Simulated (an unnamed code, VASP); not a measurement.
NiO in VASP and in the unnamed code

Contents of INCAR:

```
PREC     = Accurate       # precision mode
ENCUT    = 600            # plane-wave cutoff, eV
EDIFF    = 1E-6           # SCF threshold, eV
ISMEAR   = -1             # smearing method
SIGMA    = 0.1            # smearing width, eV
LREAL    = F              # projectors in reciprocal space
LASPH    = T              # aspherical terms in the spheres
NELM     = 200            # most SCF steps
ALGO     = Normal         # electronic algorithm
ISIF     = 2              # what is computed and relaxed
LWAVE    = F              # write WAVECAR
LCHARG   = T              # write CHGCAR
ISPIN    = 2              # spin polarisation
MAGMOM   = 2 -2 0 0       # initial moments
LORBIT   = 11             # projections on sites
LMAXMIX  = 4              # l up to which the mixer works
LDAU     = T              # DFT+U
LDAUTYPE = 2            
LDAUL    = 2 -1           # shell
LDAUU    = 5.3 0          # U, eV
LDAUJ    = 0 0          
LDAUPRINT= 1            
GGA      = PE             # functional
LELF     = T              # ELF
LVHAR    = T            
NBANDS   = 28             # bands
GGA_COMPAT= F
```

The input KPOINTS:

```
regular mesh
0
Gamma
  6 6 4
```

File POSCAR:

```
NiO
1.0
    2.0926370000      2.0933310000      0.0240120000
   -2.0841030000      2.0847960000     -0.0112730000
    0.0352840000      0.0127390000      4.2050720000
Ni O
2 2
Direct
    0.0095990000      0.9991890000      0.0006990000
    0.4968710000      0.5012770000      0.5025940000
    0.5122300000      0.5036580000      0.9918340000
    0.0151400000      0.9928560000      0.4857740000
```

Input for the unnamed code:

```yaml
crystal:
  lattice:
    - [2.092637, 2.093331, 0.024012]
    - [-2.084103, 2.084796, -0.011273]
    - [0.035284, 0.012739, 4.205072]
  atoms:
    - { symbol: Ni, position: [0.009599, 0.999189, 0.000699], spin: 2 }
    - { symbol: Ni, position: [0.496871, 0.501277, 0.502594], spin: -2 }
    - { symbol: O, position: [0.51223, 0.503658, 0.991834] }
    - { symbol: O, position: [0.01514, 0.992856, 0.485774] }
kpoints:
  mp_grid: { grid: [6, 6, 4], shift: [0, 0, 0] }
hamiltonian:
  xc: pbe
  pseudopotentials: { kind: paw }
  hubbard: [{ species: Ni, l: d, u_eff: 5.3 }]
scf:
  occupations: { method: fermi_dirac, width: 0.1 }
magnetization:
  spin_polarized: true
output:
  forces: true
  stress: true
```

Alike in both runs: task single point; functional PBE; k mesh 6 × 6 × 4; occupations fermi-dirac, width 0.1 eV; collinear spin; Hubbard terms Ni d U = 5.3 eV.

|  | VASP | unnamed code |
| --- | --- | --- |
| version | VASP 6.6.1 | unnamed-code development build |
| potentials or method | VASP PAW PBE potentials, release 64 (Ni, O), cutoff 600 eV | PAW hard, scalar-relativistic |

|  | VASP | unnamed code | unnamed code less VASP |
| --- | --- | --- | --- |
| net moment per atom (μB) | 0.00 | 0.00 | 0.000 |
| size of the moment on the site where the two differ most (μB) | 1.81 | 1.70 | -0.107 |

Site moments also hang on the region over which each program counts them. The programs project onto different local orbitals, so the same U acts differently, and such runs can settle in different states.
